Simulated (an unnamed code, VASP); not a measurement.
# One calculation of Sr2V, two programs

```
Sr V
1.0
     0.00000    4.02204    4.02204
     4.02204    0.00000    4.02204
     4.02204    4.02204    0.00000
Sr V
2 1
Cartesian
  2.0110 2.0110 2.0110
  6.0331 6.0331 6.0331
  0.0000 0.0000 0.0000
```

Change from the starting cell: species swapped into the Mg2Sn type (Fm-3m, No. 225).

Alike in both runs: functional PBE; k mesh 10 × 10 × 10; occupations gaussian, width 0.1 eV; collinear spin.

The unnamed code relaxed the structure, and its values are those at the end. VASP's run is a single point on that final structure, the one shown.

```csv
,VASP,unnamed code
version,VASP 6.6.1,unnamed code
potentials or method,"VASP PAW PBE potentials, release 64 (Sr_sv, V_sv)","scalar-relativistic, plane waves, PAW"
plane-wave cutoff (eV),520,420
valence electrons in the cell,33,33
```

```tsv
	VASP	unnamed code	unnamed code less VASP
gap on the k mesh at the Fermi level (eV)	none	none	-
pressure (GPa)	0.1	0.0	-0.03
net moment per atom (μB)	1.66	1.66	0.000
size of the moment on the site where the two differ most (μB)	3.16	3.61	+0.447
```

Site moments also hang on the region over which each program counts them. A gap of «none» marks a metal or a gap that the smearing closes. The unnamed code's warnings: given moment on shells.

Cost of the runs:

|  | unnamed code | VASP |
| --- | --- | --- |
| wall time | 45 s | not given |
| run on | 1 thread | 1 core |
| processor | Arm Neoverse V2 | AMD EPYC 7R13 (Zen 3) |
| launch command | `dft run input.yaml --threads 1 --pin off --max-ram 2560MiB --backend cpu --events-out ev --progress --plain --runs-dir out` | `mpirun -np 1 vasp_std > vasp.out` |

Each time is that of a single run on a host shared with other jobs, which can slow it. The unnamed code's time covers its whole relaxation, of 3 steps. The unnamed code was a development build.
